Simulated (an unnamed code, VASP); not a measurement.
**WSe2 in VASP and in the unnamed code**

INCAR

```
ALGO     = Normal         # electronic algorithm
EDIFF    = 1E-6           # SCF threshold, eV
EDIFFG   = -0.01          # ionic threshold
ENCUT    = 520            # plane-wave cutoff, eV
GGA      = PS             # functional
IBRION   = 2              # ionic algorithm
ISIF     = 2              # what is computed and relaxed
ISMEAR   = 0              # smearing method
IVDW     = 12             # dispersion correction
KPAR     = 4            
LASPH    = T              # aspherical terms in the spheres
LCHARG   = F              # write CHGCAR
LREAL    = F              # projectors in reciprocal space
LWAVE    = F              # write WAVECAR
NELM     = 60             # most SCF steps
NSW      = 60             # ionic steps
PREC     = Accurate       # precision mode
SIGMA    = 0.02           # smearing width, eV
```

The input KPOINTS:

```
k-points
0
Gamma
  12 12 2
```

Contents of POSCAR:

```
WSe2
1.0
    3.3178532690      0.0000000000      0.0000000000
   -1.6589266345      2.8733452170      0.0000000000
    0.0000000000      0.0000000000     24.0685192700
W Se
2 4
Direct
    0.6666666700      0.3333333300      0.1415375200
    0.3333333300      0.6666666700      0.8584624800
    0.3333333300      0.6666666700      0.2105944900
    0.6666666700      0.3333333300      0.9275621000
    0.3333333300      0.6666666700      0.0724379000
    0.6666666700      0.3333333300      0.7894055100
```

Input for the unnamed code:

```yaml
crystal:
  lattice:
    - [3.317853269, 0.0, 0.0]
    - [-1.6589266345, 2.873345217, 0.0]
    - [0.0, 0.0, 24.06851927]
  atoms:
    - { symbol: W, position: [0.66666667, 0.33333333, 0.14153752] }
    - { symbol: W, position: [0.33333333, 0.66666667, 0.85846248] }
    - { symbol: Se, position: [0.33333333, 0.66666667, 0.21059449] }
    - { symbol: Se, position: [0.66666667, 0.33333333, 0.9275621] }
    - { symbol: Se, position: [0.33333333, 0.66666667, 0.0724379] }
    - { symbol: Se, position: [0.66666667, 0.33333333, 0.78940551] }
basis:
  ecutwfc: 420
kpoints:
  mp_grid: { grid: [12, 12, 2] }
hamiltonian:
  xc: pbesol
  dispersion: d3bj
scf:
  occupations: { method: gaussian, width: 0.02 }
output:
  forces: true
  stress: true
  eigenvalues: true
relax:
  adjacent_minimum: "off"
  f_tol: 0.01
  max_steps: 40
```

Alike in both runs: task relaxation of the atoms; functional PBEsol; dispersion D3(BJ); k mesh 12 × 12 × 2; occupations gaussian, width 0.02 eV; no spin polarisation.

|  | VASP | unnamed code |
| --- | --- | --- |
| version | VASP 6.6.1 | unnamed code |
| potentials or method | VASP PAW PBE potentials, release 64 (W_sv, Se) | scalar-relativistic, plane waves, PAW |
| plane-wave cutoff (eV) | 520 | 420 |
| valence electrons in the cell | 52 | 92 |

```tsv
	VASP	unnamed code	unnamed code less VASP
gap on the k mesh at the Fermi level, each at its own relaxed structure (eV)	1.04	1.04	-0.002
```

VASP's potentials were made for PBE, not for PBEsol. VASP's potentials hold 52 valence electrons a cell and the unnamed code's 92, so a difference there can come from the potentials and not from the codes. The unnamed code's warnings: stress scf threshold loose.

Neither program's run includes spin-orbit coupling.

Time and hardware:

- unnamed code: 71 s of wall time on 1 thread of an Intel Xeon 6975P-C (Granite Rapids), started by `dft run input.yaml --threads 1 --pin off --max-ram 2560MiB --backend cpu --events-out ev --progress --plain --runs-dir out`.

Each run was timed once on a shared host, so it is rough. The unnamed code's time covers its whole relaxation, of 6 steps. The unnamed code was a development build.
